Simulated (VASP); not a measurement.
Write the native input for VASP 6.6.1 that does the following.

- Task: relaxation of the atoms
- Functional: PBE
- Potentials or basis: VASP PAW PBE potentials, release 64 (Al, H)
- Cutoff: 520 eV
- k mesh: 6 × 6 × 1
- Occupations: gaussian, width 0.1 eV
- Spin: no spin polarisation
- Dipole correction: yes
- Atoms held fixed (from 0): [0, 1, 2, 3, 4, 5, 6, 7, 8, 9, 10, 11]
- Further INCAR settings: ALGO = Normal; EDIFF = 1e-06; IBRION = 2; EDIFFG = -0.025; NSW = 36
- Atoms held along some axes (from 0): atom 12 along a and b

The structure of Al12H lies in POSCAR:

```
Al12H
1.0
    5.7135165838      0.0000000000      0.0000000000
   -2.8567582919      4.9480505065      0.0000000000
    0.0000000000      0.0000000000     20.1013781936
Al H
12 1
Selective dynamics
Direct
    0.3333333333      0.1666666667      0.1989913309  F F F
    0.3333333333      0.6666666667      0.1989913309  F F F
    0.8333333333      0.1666666667      0.1989913309  F F F
    0.8333333333      0.6666666667      0.1989913309  F F F
    0.1666666667      0.3333333333      0.3134471578  F F F
    0.1666666667      0.8333333333      0.3134471578  F F F
    0.6666666667      0.3333333333      0.3134471578  F F F
    0.6666666667      0.8333333333      0.3134471578  F F F
    0.0000000000      0.0000000000      0.4278999236  F F F
    0.0000000000      0.5000000000      0.4278999236  F F F
    0.5000000000      0.0000000000      0.4278999236  F F F
    0.5000000000      0.5000000000      0.4278999236  F F F
    0.1666666667      0.3333333333      0.3974093707  F F T
```

These files were run (other wordings do the same):

INCAR

```
SYSTEM = Al12H
ALGO = Normal
DIPOL = 0.5 0.5 0.320
EDIFF = 1E-6
EDIFFG = -0.025
ENCUT = 520
GGA = PE
IBRION = 2
IDIPOL = 3
ISIF = 2
ISMEAR = 0
LASPH = .True.
LCHARG = .False.
LDIPOL = .True.
LREAL = .False.
LWAVE = .False.
NELM = 60
NSW = 36
PREC = Accurate
SIGMA = 0.1
```

KPOINTS

```
k-points
0
Gamma
  6 6 1
  0 0 0
```

Potentials or basis: VASP PAW PBE potentials, release 64 (Al, H).

Launch:

```sh
$ cat potpaw_PBE.64/Al/POTCAR potpaw_PBE.64/H/POTCAR > POTCAR
$ mpirun -np 1 vasp_std > vasp.out
```

Results of the run:

- Energy gained by relaxing: 0.0 meV/atom
- Ionic steps: 3
- Band gap on the k mesh: zero (an odd number of electrons rules out a gap without spin polarisation)

It took 5.9 min on 1 thread of Intel Xeon 8481C, with other jobs on the host, peak memory 0.66 GiB.
